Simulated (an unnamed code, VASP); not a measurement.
# One calculation of Y, two programs

INCAR

```
PREC = Accurate
ENCUT = 520
EDIFF = 1E-7
ISMEAR = 0
SIGMA = 0.15
LREAL = F
LASPH = T
NELM = 60
ALGO = Normal
ISIF = 2
LWAVE = F
LCHARG = F
GGA = PS
NBANDS = 12
```

Contents of KPOINTS:

```
regular mesh
0
Gamma
  16 16 16
```

File POSCAR:

```
Y
1.0
    0.0000000000      2.3607500000      2.3607500000
    2.3607500000      0.0000000000      2.3607500000
    2.3607500000      2.3607500000      0.0000000000
Y
1
Direct
    0.0000000000      0.0000000000      0.0000000000
```

Input for the unnamed code:

```yaml
crystal:
  lattice:
    - [0.0, 2.36075, 2.36075]
    - [2.36075, 0.0, 2.36075]
    - [2.36075, 2.36075, 0.0]
  atoms:
    - { symbol: "Y", position: [0.0, 0.0, 0.0] }
basis:
  ecutwfc: 420
kpoints:
  mp_grid: { grid: [16, 16, 16] }
hamiltonian:
  xc: pbesol
scf:
  occupations: { method: gaussian, width: 0.15 }
output:
  forces: true
  stress: true
  eigenvalues: true
```

Change from the starting cell: strain -0.050 along x and y, -0.050 along z, atoms carried along.

Alike in both runs: task single point; functional PBEsol; k mesh 16 × 16 × 16; occupations gaussian, width 0.15 eV; no spin polarisation.

|  | VASP | unnamed code |
| --- | --- | --- |
| version | VASP 6.6.1 | unnamed code |
| potentials or method | VASP PAW PBE potentials, release 64 (Y_sv) | scalar-relativistic, plane waves, PAW |
| plane-wave cutoff (eV) | 520 | 420 |
| valence electrons in the cell | 11 | 11 |

The unnamed code gave:

| Property | Result |
| --- | --- |
| gap on the k mesh at the Fermi level (eV) | none |
| pressure (GPa) | 8.5 |

Question: Estimate VASP's values.

Answer: gap on the k mesh at the Fermi level (eV): none; pressure (GPa): 8.3.

VASP's potentials were made for PBE, not for PBEsol. A gap of «none» marks a metal or a gap that the smearing closes.

How long it took:

- unnamed code: 2.2 s of wall time on 1 thread of an Arm Neoverse V1, started by `dft run input.yaml --threads 1 --pin off --max-ram 2560MiB --backend cpu --events-out ev --progress --plain --runs-dir out`.

Each time is that of a single run on a host shared with other jobs, which can slow it. A time includes anything else that the run computed. The unnamed code was a development build.
